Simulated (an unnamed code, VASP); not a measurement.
# MoCl in VASP and in the unnamed code

```xyz
4
Lattice="2.7415 -1.5830 0.0047 2.7415 1.5830 0.0047 -0.1950 0.0000 9.6003" Properties=species:S:1:pos:R:3 pbc="T T T"
Mo    1.7283    0.0000    5.7399
Mo    3.5598    0.0000    3.8699
Cl    3.5529    0.0000    7.5040
Cl    1.7352    0.0000    2.1058
```

Change from the starting cell: the structure that the rattled cell fell into.

Alike in both runs: functional PBE; k mesh 14 × 14 × 4; occupations gaussian, width 0.1 eV; no spin polarisation.

The unnamed code relaxed the structure, and its values are those at the end. VASP's run is a single point on that final structure, the one shown.

|  | VASP | unnamed code |
| --- | --- | --- |
| version | VASP 6.6.1 | unnamed code |
| potentials or method | VASP PAW PBE potentials, release 64 (Mo_sv, Cl) | scalar-relativistic, plane waves, PAW |
| plane-wave cutoff (eV) | 520 | 420 |
| valence electrons in the cell | 42 | 42 |

|  | VASP | unnamed code | unnamed code less VASP |
| --- | --- | --- | --- |
| gap on the k mesh at the Fermi level (eV) | none | none | - |
| pressure (GPa) | 0.1 | 0.0 | -0.07 |
| rms of the force components (eV/Å) | 0.007 | 0.001 | -0.0065 |

A gap of «none» marks a metal or a gap that the smearing closes. The functional is the same, so the differences come from potentials, cutoffs and numerics.

Run times:

|  | VASP | unnamed code |
| --- | --- | --- |
| wall time | not given | 49 s |
| run on | 1 core | 4 threads |
| processor | virtual AMD Turin | Arm Neoverse V2 |
| launch command | `mpirun -np 1 vasp_std > vasp.out` | `dft run input.yaml --threads 4 --pin off --max-ram 10240MiB --backend cpu --events-out ev --progress --plain --runs-dir out` |

Each time is that of a single run on a shared host, so it is rough. The unnamed code's time covers its whole relaxation, of 7 steps. The unnamed code was a development build. These times show the scale of the cost.
